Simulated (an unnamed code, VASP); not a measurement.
# ZrS2 in VASP and in the unnamed code

File INCAR:

```
PREC = Accurate
ENCUT = 400
EDIFF = 1E-6
ISMEAR = 0
SIGMA = 0.04
LREAL = F
LASPH = T
NELM = 120
ALGO = Normal
ISIF = 2
LWAVE = F
LCHARG = F
LDIPOL = T
IDIPOL = 3
DIPOL = 0.5 0.5 0.402
GGA = PE
IVDW = 12
NBANDS = 19
GGA_COMPAT = F
NELMDL = -8
```

KPOINTS

```
regular mesh
0
Gamma
  12 12 1
```

Contents of POSCAR:

```
ZrS2
1.0
    3.6096708189      0.0000000000      0.0000000000
   -1.8048354095      3.1260666285      0.0000000000
    0.0000000000      0.0000000000     22.5000000000
S Zr
2 1
Direct
    0.3333333333      0.6666666667      0.3360724204
    0.6666666667      0.3333333333      0.4673789331
    0.0000000000      0.0000000000      0.4016748425
```

Input for the unnamed code:

```yaml
crystal:
  lattice:
    - [3.6096708189, 0.0, 0.0]
    - [-1.8048354095, 3.1260666285, 0.0]
    - [0.0, 0.0, 22.5]
  atoms:
    - { symbol: S, position: [0.3333333333, 0.6666666667, 0.3360724204] }
    - { symbol: Zr, position: [0.0, 0.0, 0.4016748425] }
    - { symbol: S, position: [0.6666666667, 0.3333333333, 0.4673789331] }
basis:
  ecutwfc: 420
kpoints:
  mp_grid: { grid: [12, 12, 1] }
hamiltonian:
  xc: pbe
  dispersion: d3bj
  pseudopotentials: { kind: paw, paw: { folder: soft_1 } }
scf:
  occupations: { method: gaussian, width: 0.04 }
  n_extra_bands: 7
  max_iter: 160
output:
  forces: true
  eigenvalues: true
  write_density: true
  write_potential: true
  elf: true
  volumetric_format: npy
efield:
  axis: 3
  dipole_correction: true
```

Alike in both runs: task single point; functional PBE; dispersion D3(BJ); k mesh 12 × 12 × 1; occupations gaussian, width 0.04 eV; no spin polarisation.

```csv
,VASP,unnamed code
version,VASP 6.6.1,unnamed code
potentials or method,"VASP PAW PBE potentials, release 64 (S, Zr_sv), cutoff 400 eV","scalar-relativistic, plane waves, PAW"
valence electrons in the cell,24,24
```

```tsv
	VASP	unnamed code	unnamed code less VASP
gap on the k mesh at the Fermi level (eV)	0.97	0.97	+0.003
least direct gap on the mesh (eV)	1.67	1.67	-0.005
rms of the force components (eV/Å)	0.008	0.008	+0.0002
```

How long it took:

|  | VASP | unnamed code |
| --- | --- | --- |
| wall time | not given | 6 s |
| run on | 1 core | 2 threads |
| processor | Intel Xeon Platinum 8488C (Sapphire Rapids) | Intel Xeon Platinum 8259CL (Skylake/Cascade Lake) |
| launch command | `mpirun -np 1 vasp_std > vasp.out` | `dft run input.yaml --threads 2 --pin off --max-ram 5120MiB --backend cpu --events-out ev --progress --plain --runs-dir out` |

Each run was timed once on a shared host, so it is rough. A run may also have computed things that aren't shown. The unnamed code was a development build. These times show the scale of the cost.
